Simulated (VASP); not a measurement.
# In31O48 (a cell with a defect) in VASP: single point with PBEsol

Aim: the single point of In31O48 (a cell with a defect) with PBEsol.

Everything below comes from runs of VASP 6.6.1. Logs are shortened: lines on timing, memory, paths and dates and some standing lists are left out, and cuts for length are marked.

### Step 1. The cell of the first run

The cell holds a defect, 79 atoms: a = 10.161 Å, b = 10.161 Å, c = 10.161 Å, α = 90.00°, β = 90.00°, γ = 90.00°.

### Step 2. Single point, PBEsol

Contents of INCAR:

```
SYSTEM = In31O48
ALGO     = Normal         ! electronic algorithm
EDIFF    = 1E-6           ! SCF threshold, eV
ENCUT    = 520            ! plane-wave cutoff, eV
GGA      = PS             ! functional
GGA_COMPAT= .False.      
ISIF     = 2              ! what is computed and relaxed
ISMEAR   = -1             ! smearing method
LASPH    = .True.         ! aspherical terms in the spheres
LCHARG   = .False.        ! write CHGCAR
LREAL    = Auto         
LWAVE    = .False.        ! write WAVECAR
NBANDS   = 390            ! bands
NELECT   = 694.0        
NELM     = 120            ! most SCF steps
PREC     = Accurate       ! precision mode
SIGMA    = 0.05           ! smearing width, eV
```

Contents of KPOINTS:

```
k-points
0
Gamma
  1 1 1
  0 0 0
```

Contents of POSCAR:

```
In31O48
1.0
   10.1614380000      0.0000000000      0.0000000000
    0.0000000000     10.1614380000      0.0000000000
    0.0000000000      0.0000000000     10.1614380000
In O
31 48
Direct
    0.2559300000      0.2545000000      0.2515600000
    0.4641500000      0.9922200000      0.2527700000
    0.0340500000      0.9993000000      0.7491200000
    0.2537500000      0.4657300000      0.0048600000
    0.7459100000      0.0377600000      0.0033800000
    0.9984100000      0.2476300000      0.4652700000
    0.0025500000      0.7497700000      0.0269300000
    0.0339200000      0.4982100000      0.2507600000
    0.2517700000      0.0332700000      0.4987900000
    0.4998000000      0.2547600000      0.0386300000
    0.7455600000      0.5309500000      0.0065900000
    0.2522000000      0.9650200000      0.9990500000
    0.5023700000      0.2516500000      0.5335000000
    0.5365000000      0.9973000000      0.7484600000
    0.9662800000      0.0093700000      0.2482800000
    0.7404700000      0.2569800000      0.2532700000
    0.7539100000      0.4611300000      0.5032900000
    0.2478000000      0.5344300000      0.5048900000
    0.9957700000      0.7501600000      0.5388100000
    0.9992200000      0.2508500000      0.9670600000
    0.2335200000      0.7566600000      0.2545900000
    0.5279200000      0.6365700000      0.3183300000
    0.2520000000      0.2486500000      0.7504400000
    0.4642100000      0.5016100000      0.7493400000
    0.7454600000      0.7501900000      0.7509500000
    0.2578800000      0.7497400000      0.7442100000
    0.7721600000      0.7581000000      0.2453400000
    0.7488100000      0.2491500000      0.7523600000
    0.9665000000      0.4999900000      0.7538300000
    0.7376000000      0.9571200000      0.4954600000
    0.4999500000      0.7487100000      0.9703400000
    0.3927500000      0.1549500000      0.3831100000
    0.6139300000      0.3510800000      0.3919300000
    0.1104800000      0.1529700000      0.6175600000
    0.3790300000      0.3850700000      0.1495200000
    0.3426300000      0.5932500000      0.3278500000
    0.6149200000      0.1079500000      0.1589600000
    0.1531400000      0.3822400000      0.3937800000
    0.3443200000      0.3764000000      0.6080400000
    0.1505400000      0.6194500000      0.1087900000
    0.1065400000      0.3451700000      0.1196100000
    0.1180600000      0.1154200000      0.3440000000
    0.3458700000      0.1128800000      0.1107700000
    0.6136800000      0.6643500000      0.1275300000
    0.3851300000      0.8375300000      0.1185800000
    0.8538300000      0.8873400000      0.1033400000
    0.6655800000      0.3681300000      0.0951000000
    0.8819000000      0.1093300000      0.8467100000
    0.6557000000      0.1197900000      0.6086000000
    0.8391100000      0.1169700000      0.3896800000
    0.3825100000      0.1076400000      0.6551700000
    0.8926200000      0.3420200000      0.6201300000
    0.8868300000      0.1581700000      0.1182600000
    0.8852400000      0.3862800000      0.3453100000
    0.8861600000      0.6090100000      0.1490900000
    0.1140000000      0.8444100000      0.8779900000
    0.1156100000      0.6108400000      0.6577200000
    0.1203600000      0.3898000000      0.8474200000
    0.0953400000      0.6536300000      0.3845900000
    0.6178600000      0.8755500000      0.3324500000
    0.1135400000      0.8951400000      0.1487200000
    0.3293600000      0.8896600000      0.3774500000
    0.1549700000      0.8817300000      0.6099400000
    0.3448800000      0.6189700000      0.8941200000
    0.3918700000      0.3449000000      0.8785400000
    0.6076600000      0.1527000000      0.8826500000
    0.1536500000      0.1174000000      0.8900700000
    0.8858600000      0.6553800000      0.8834800000
    0.8827600000      0.8898200000      0.6553500000
    0.6540000000      0.8810000000      0.8990900000
    0.6139600000      0.8487600000      0.6255600000
    0.3875900000      0.6452600000      0.6181800000
    0.8985300000      0.8558900000      0.3829400000
    0.6162900000      0.6086500000      0.8532000000
    0.6194200000      0.3914700000      0.6618700000
    0.3837800000      0.8900500000      0.8464400000
    0.8466200000      0.6141400000      0.6185900000
    0.7057100000      0.6281300000      0.3965800000
    0.8485000000      0.3833100000      0.8883900000
```

Potentials or basis: VASP PAW PBE potentials, release 64 (In_d, O).

The run is started by

```bash
$ cat potpaw_PBE.64/In_d/POTCAR potpaw_PBE.64/O/POTCAR > POTCAR
$ mpirun -np 1 vasp_gam > vasp.out
```

OUTCAR:

```text
SYSTEM = In31O48
   EDIFF = 1E-6
   ENCUT = 520
   GGA = PS
   ISIF = 2
   ISMEAR = -1
   LASPH = .True.
   LREAL = Auto
   NELECT = 694.0
   NELM = 120
   PREC = Accurate

 ion  position               nearest neighbor table
   1  0.256  0.255  0.252-  35 2.10  32 2.18  42 2.20  38 2.21  41 2.23  43 2.23  10 3.29   4 3.30
                             8 3.35   9 3.37   6 3.40   2 3.40  13 3.81  18 3.84  15 3.86  20 3.89
   2  0.464  0.992  0.253-  60 2.12  62 2.14  37 2.15  45 2.23  32 2.24  43 2.24   9 3.33  21 3.35
                            12 3.37   1 3.40  10 3.46  22 3.73  30 3.73  31 3.81   5 3.85  16 3.89
   3  0.034  0.999  0.749-  69 2.12  48 2.15  34 2.20  56 2.20  63 2.22  67 2.23  19 3.34  23 3.37
                             9 3.39  12 3.39  20 3.40  26 3.41   7 3.81   6 3.85  28 3.85  25 3.87
   4  0.254  0.466  0.005-  35 2.11  64 2.13  40 2.16  58 2.23  41 2.26  65 2.26   1 3.30  10 3.31
                             8 3.37  24 3.38  23 3.40  20 3.41  31 3.83   7 3.86  29 3.89  21 3.90
   5  0.746  0.038  0.003-  70 2.13  46 2.14  37 2.19  66 2.20  53 2.22  48 2.23  28 3.33  10 3.35
                            15 3.36  14 3.38  16 3.38  20 3.38  27 3.77   2 3.85  31 3.87  25 3.89
   6  0.998  0.248  0.465-  52 2.13  34 2.15  54 2.19  42 2.19  38 2.21  50 2.23  15 3.29  17 3.32
                             8 3.37   9 3.39  16 3.39   1 3.40   3 3.85  28 3.87  23 3.88  18 3.88
   7  0.003  0.750  0.027-  68 2.11  56 2.12  40 2.17  46 2.20  55 2.23  61 2.23  27 3.23  21 3.30
                            12 3.36  11 3.44   8 3.44  15 3.49  29 3.78   3 3.81  25 3.83   4 3.86
   8  0.034  0.498  0.251-  54 2.12  55 2.14  59 2.18  41 2.18  38 2.23  40 2.24  21 3.32   1 3.35
                             4 3.37   6 3.37  18 3.40   7 3.44  27 3.75  20 3.84  17 3.85  11 3.85
   9  0.252  0.033  0.499-  62 2.07  63 2.15  51 2.20  32 2.23  34 2.24  42 2.24   2 3.33  23 3.37
[... 79 lines left out ...]
  66  0.608  0.153  0.883-  28 2.18  10 2.19   5 2.20  14 2.21
  67  0.154  0.117  0.890-  12 2.15  23 2.19  20 2.22   3 2.23
  68  0.886  0.655  0.883-   7 2.11  25 2.19  29 2.21  11 2.28
  69  0.883  0.890  0.655-   3 2.12  19 2.18  25 2.21  30 2.30
  70  0.654  0.881  0.899-   5 2.13  31 2.19  25 2.21  14 2.27
  71  0.614  0.849  0.626-  25 2.10  14 2.11  30 2.13
  72  0.388  0.645  0.618-  26 2.12  24 2.12  18 2.15
  73  0.899  0.856  0.383-  27 2.14  19 2.15  15 2.19  30 2.24
  74  0.616  0.609  0.853-  24 2.16  11 2.19  31 2.20  25 2.21
  75  0.619  0.391  0.662-  24 2.13  28 2.16  17 2.23  13 2.27
  76  0.384  0.890  0.846-  14 2.14  26 2.18  12 2.18  31 2.25
  77  0.847  0.614  0.619-  17 2.16  29 2.17  25 2.19  19 2.21
  78  0.706  0.628  0.397-  22 1.98  17 2.07  27 2.14
  79  0.849  0.383  0.888-  29 2.17  11 2.19  28 2.19  20 2.19

  LATTYP: Found a simple cubic cell.
 ALAT       =    10.1614380000

  Lattice vectors:

 A1 = (  10.1614380000,   0.0000000000,   0.0000000000)
 A2 = (   0.0000000000,  10.1614380000,   0.0000000000)
 A3 = (   0.0000000000,   0.0000000000,  10.1614380000)

Analysis of symmetry for initial positions (statically):
=====================================================================
 Subroutine PRICEL returns:
 Original cell was already a primitive cell.

 Routine SETGRP: Setting up the symmetry group for a
 simple cubic supercell.

 Subroutine GETGRP returns: Found  1 space group operations
 (whereof  1 operations were pure point group operations)
 out of a pool of 48 trial point group operations.

The static configuration has the point symmetry C_1 .

Analysis of symmetry for dynamics (positions and initial velocities):
=====================================================================
 Subroutine PRICEL returns:
 Original cell was already a primitive cell.

 Routine SETGRP: Setting up the symmetry group for a
 simple cubic supercell.

[... 217 lines left out ...]
   number of dos      NEDOS =    301   number of ions     NIONS =     79
   total plane-waves  NPLWV = 512000
   dimension x,y,z NGX =    80 NGY =   80 NGZ =   80
   dimension x,y,z NGXF=   160 NGYF=  160 NGZF=  160
   ions per type =              31  48
   NGX,Y,Z   is equivalent  to a cutoff of  13.09, 13.09, 13.09 a.u.
   NGXF,Y,Z  is equivalent  to a cutoff of  26.18, 26.18, 26.18 a.u.
 SYSTEM =  In31O48
   PREC   = accura    normal or accurate (medium, high low for compatibility)
   ISTART =      0    job   : 0-new  1-cont  2-samecut
   ICHARG =      2    charge: 1-file 2-atom 10-const
   ISPIN  =      1    spin polarized calculation?
   LNONCOLLINEAR =      F non collinear calculations
   LSORBIT =      F    spin-orbit coupling
   LASPH  =      T    aspherical Exc in radial PAW
   ENCUT  =  520.0 eV  38.22 Ry    6.18 a.u.  18.89 18.89 18.89*2*pi/ulx,y,z
   NELM   =    120;   NELMIN=  2; NELMDL= -5     # of ELM steps
   EDIFF  = 0.1E-05   stopping-criterion for ELM
   LREAL  =      T    real-space projection
   EDIFFG = 0.1E-04   stopping-criterion for IOM
   NSW    =      0    number of steps for IOM
   IBRION =     -1    ionic relax: 0-MD 1-quasi-New 2-CG
   NFREE  =      0    steps in history (QN), initial steepest desc. (CG)
   ISIF   =      2    stress and relaxation
   ISYM   =      2    0-nonsym 1-usesym 2-fastsym
   POTIM  = 0.5000    time-step for ionic-motion
   TEBEG  =    0.0;   TEEND  =   0.0 temperature during run
   PSTRESS=    0.0 pullay stress
   NELECT =     694.0000    total number of electrons
   NUPDOWN=      -1.0000    fix difference up-down
   EMIN   =  10.00;   EMAX   =-10.00  energy-range for DOS
   EFERMI =   0.00;   METHOD = LEGACY
   ISMEAR =    -1;   SIGMA  =   0.05  broadening in eV -4-tet -1-fermi 0-gaus
   EFERMI_NEDOS =   21; number of points for ismear=-14 and -15
   IALGO  =     38    algorithm
   IMIX   =      4    mixing-type and parameters
     AMIX     =   0.40;   BMIX     =  1.00
     AMIX_MAG =   1.60;   BMIX_MAG =  1.00
  volume/ion in A,a.u.               =      13.28        89.63
  Fermi-wavevector in a.u.,A,eV,Ry     =   1.426394  2.695494 27.682409  2.034600
  Thomas-Fermi vector in A             =   2.546676
   LORBIT       =      0    0 simple, 1 ext, 2 COOP (PROOUT), +10 PAW based schemes
   GGA     = PS    functional components
   LHFCALC =     F    Hartree Fock is set to
   AEXX    =    0.0000 exact exchange contribution
   IVDW    =     0    specifies the selected vdW correction
   LEPSILON=     F    determine dielectric tensor
   LRPA    =     F    only Hartree local field effects (RPA)
 non-spin polarized calculation
  energy-cutoff  :      520.00
  volume of cell :     1049.22
 maximum number of plane-waves:     14129
 NGX is ok and might be reduce to    80
   NGX = 37   NGY = 37   NGZ = 37

 number of electron     694.0000016 magnetization

 Free energy of the ion-electron system (eV)
  ---------------------------------------------------
  ext. energy  EPLUGINS =         0.00000000
  ---------------------------------------------------
  free energy    TOTEN  =      -446.08732967 eV

  energy without entropy =     -446.08652479  energy(sigma->0) =     -446.08692723

 E-fermi :   5.7282     XC(G=0): -11.1375

 val. band max:        5.3086086569   @ k =   0.0000   0.0000   0.0000
 cond. band min:       6.1149126012   @ k =   0.0000   0.0000   0.0000
 fundamental gap:      0.8063039443
 Fermi energy:         5.7282403670

 k-point     1 :       0.0000    0.0000    0.0000
  band No.  band energies     occupation
      1     -12.8018      2.00000
      2     -12.5070      2.00000
      3     -12.3790      2.00000
      4     -12.3422      2.00000
      5     -12.3267      2.00000
      6     -12.2491      2.00000
[... 351 lines left out ...]
    358      10.3966      0.00000
    359      10.4186      0.00000
 [bands above 359 left out]

------------------------ aborting loop because EDIFF is reached ----------------------------------------

  FORCE on cell =-STRESS in cart. coord.  units (eV):
  Direction    XX          YY          ZZ          XY          YZ          ZX
  --------------------------------------------------------------------------------------
  -------------------------------------------------------------------------------------
  Total       49.3733102     38.7925688     41.0785242     -1.1634135     -2.1166628      0.4779663
  in kB       75.3940915     59.2370751     62.7277775     -1.7765570     -3.2321890      0.7298647
  external PRESSURE =      65.7863147 kB  Pullay stress =       0.0000000 kB

 VOLUME and BASIS-vectors are now :
 -----------------------------------------------------------------------------
  energy-cutoff  :      520.00
  volume of cell :     1049.22
      direct lattice vectors                 reciprocal lattice vectors
    10.161438000  0.000000000  0.000000000     0.098411268  0.000000000  0.000000000
     0.000000000 10.161438000  0.000000000     0.000000000  0.098411268  0.000000000
     0.000000000  0.000000000 10.161438000     0.000000000  0.000000000  0.098411268

 POSITION                                       TOTAL-FORCE (eV/Angst)
 -----------------------------------------------------------------------------------
      2.60062      2.58609      2.55621        -0.012493     -0.026168      0.003442
      4.71643     10.08238      2.56851        -0.018147      0.019306     -0.021533
      0.34600     10.15432      7.61214         0.010509      0.005277      0.004675
      2.57846      4.73249      0.04938        -0.014864     -0.034420     -0.018318
      7.57952      0.38370      0.03435         0.014006      0.014818     -0.009540
     10.14528      2.51628      4.72781        -0.002913      0.004959     -0.024528
[... 71 lines left out ...]
      7.17103      6.38270      4.02982         0.015304      0.031094      0.030779
      8.62198      3.89498      9.02732        -0.039352      0.013435      0.024332
 -----------------------------------------------------------------------------------
    total drift:                                0.030245      0.008256     -0.003927

  FREE ENERGIE OF THE ION-ELECTRON SYSTEM (eV)
  ---------------------------------------------------
  free  energy   TOTEN  =      -446.0873296748 eV

  energy  without entropy=     -446.0865247887  energy(sigma->0) =     -446.08692723
```

Wall time 18 min (1 thread of AMD EPYC 7R13 (Zen 3), shared host); peak memory 0.97 GiB.

What came out:

```
Free energy   : -446.0873 eV
Largest force : 0.082 eV/Å
```

Forces in eV/Å, atoms in the order of the input:
```
In  -0.012 -0.026  0.003
In  -0.018  0.019 -0.022
In   0.011  0.005  0.005
In  -0.015 -0.034 -0.018
In   0.014  0.015 -0.010
In  -0.003  0.005 -0.025
In  -0.005  0.006  0.016
In   0.014 -0.008 -0.015
In  -0.007  0.046  0.005
In   0.005 -0.022 -0.002
In   0.026 -0.002  0.009
In  -0.013 -0.010  0.011
In  -0.020  0.004  0.030
In   0.024  0.027  0.022
In  -0.016  0.003 -0.011
In   0.014 -0.002 -0.016
In   0.015 -0.039  0.016
In  -0.029  0.003  0.007
In   0.003 -0.003  0.010
In   0.004 -0.001 -0.015
In  -0.004  0.016 -0.035
In  -0.019 -0.008  0.023
In  -0.011  0.003  0.003
In  -0.025 -0.043  0.011
In   0.018 -0.015  0.026
In  -0.002  0.001  0.024
In   0.002  0.019  0.007
In   0.003  0.014 -0.006
In  -0.021 -0.014 -0.004
In   0.039  0.027  0.006
In  -0.005  0.011 -0.019
O    0.028  0.025  0.024
O   -0.043 -0.004 -0.005
O   -0.028  0.033 -0.023
O    0.036  0.047  0.048
O    0.022 -0.035 -0.067
O   -0.029 -0.039  0.046
O    0.044  0.031  0.043
O   -0.022  0.003 -0.028
O    0.044 -0.007 -0.016
O   -0.035 -0.032 -0.012
O    0.006 -0.018 -0.030
O   -0.032 -0.020 -0.036
O   -0.027  0.025 -0.012
O    0.047 -0.044 -0.002
O   -0.032  0.015 -0.030
O    0.044  0.012 -0.043
O    0.020 -0.030 -0.032
O    0.038 -0.010 -0.034
O   -0.047 -0.028  0.057
O    0.018 -0.044  0.036
O    0.047 -0.040 -0.014
O    0.014  0.042 -0.005
O    0.010  0.025 -0.037
O    0.024 -0.031  0.026
O   -0.019 -0.044  0.003
O   -0.023 -0.035  0.044
O   -0.011  0.034 -0.035
O   -0.016  0.040  0.030
O   -0.033  0.014 -0.032
O   -0.029  0.025  0.039
O   -0.013 -0.010  0.047
O    0.035  0.012 -0.033
O   -0.032 -0.006  0.033
O    0.034 -0.029  0.007
O   -0.049  0.043  0.021
O    0.029 -0.016  0.015
O    0.007  0.040  0.010
O    0.011  0.030  0.026
O    0.027  0.009  0.029
O   -0.040 -0.049 -0.043
O    0.045  0.047 -0.051
O    0.033 -0.037  0.032
O   -0.021 -0.031 -0.033
O   -0.017  0.036  0.031
O    0.015  0.029 -0.047
O   -0.024 -0.021 -0.039
O    0.015  0.031  0.031
O   -0.039  0.013  0.024
```

Caveat: the k points lie up to 0.62 Å⁻¹ apart; the cell carries a net charge on a neutralising background, which shifts energy and pressure; the cell is charged against a uniform background, so pressure and absolute levels hang on convention; the PAW data sets were made with another functional, which shifts forces and pressure a little; spin-orbit coupling is left out, which moves the levels of the heavy elements.
